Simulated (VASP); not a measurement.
Set up this calculation in VASP 6.6.1, as the native input.

```
Task                   : single point
Functional             : revPBE
Potentials or basis    : VASP PAW PBE potentials, release 64 (Cr_pv)
Cutoff                 : 520 eV
k mesh                 : 16 × 16 × 4
Occupations            : fermi-dirac, width 0.1 eV
Spin                   : no spin polarisation
Dipole correction      : no
Further INCAR settings : ALGO = Normal; EDIFF = 1e-06; NBANDS = 32
```

The structure of Cr lies in POSCAR:

```
Cr
1.0
    2.4806629951      0.0000000000      0.0000000000
   -1.2403314976      2.1483171720      0.0000000000
    0.0000000000      0.0000000000      8.7160543193
Cr
4
Direct
    0.0000000000      0.0000000000      0.0000000000
    1.0000000000      1.0000000000      0.5000000000
    0.3333333333      0.6666666667      0.2500000000
    0.6666666667      0.3333333333      0.7500000000
```

This isn't the form of Cr at room conditions, which is bcc.

These files were run (other wordings do the same):

INCAR

```
SYSTEM = Cr
  PREC = Accurate
  ENCUT = 520
  EDIFF = 1E-6
  ISMEAR = -1
  SIGMA = 0.1
  LREAL = .False.
  LASPH = .True.
  NELM = 100
  ALGO = Normal
  ISIF = 2
  LWAVE = .False.
  LCHARG = .True.
  GGA = RE
  LELF = .True.
  LVHAR = .True.
  NBANDS = 32
```

KPOINTS

```
regular mesh
0
Gamma
  16 16 4
  0 0 0
```

Potentials or basis: VASP PAW PBE potentials, release 64 (Cr_pv).

Launch:

```sh
$ cat potpaw_PBE.64/Cr_pv/POTCAR > POTCAR
$ mpirun -np 1 vasp_std > vasp.out
```

Results of the run:

| Quantity | Value |
| --- | --- |
| Pressure | 9.6 GPa |
| Band gap on the k mesh | zero (bands 24 and 25 overlap by 1.27 eV) |

Caveat: the cell stands under pressure; the PAW data sets were made with another functional, which shifts forces and pressure a little; the run has no spin polarisation.

It took 83 s on 1 thread of AMD EPYC 9R45 96-Core Processor (Zen 5), on a shared host, peak memory 0.19 GiB.
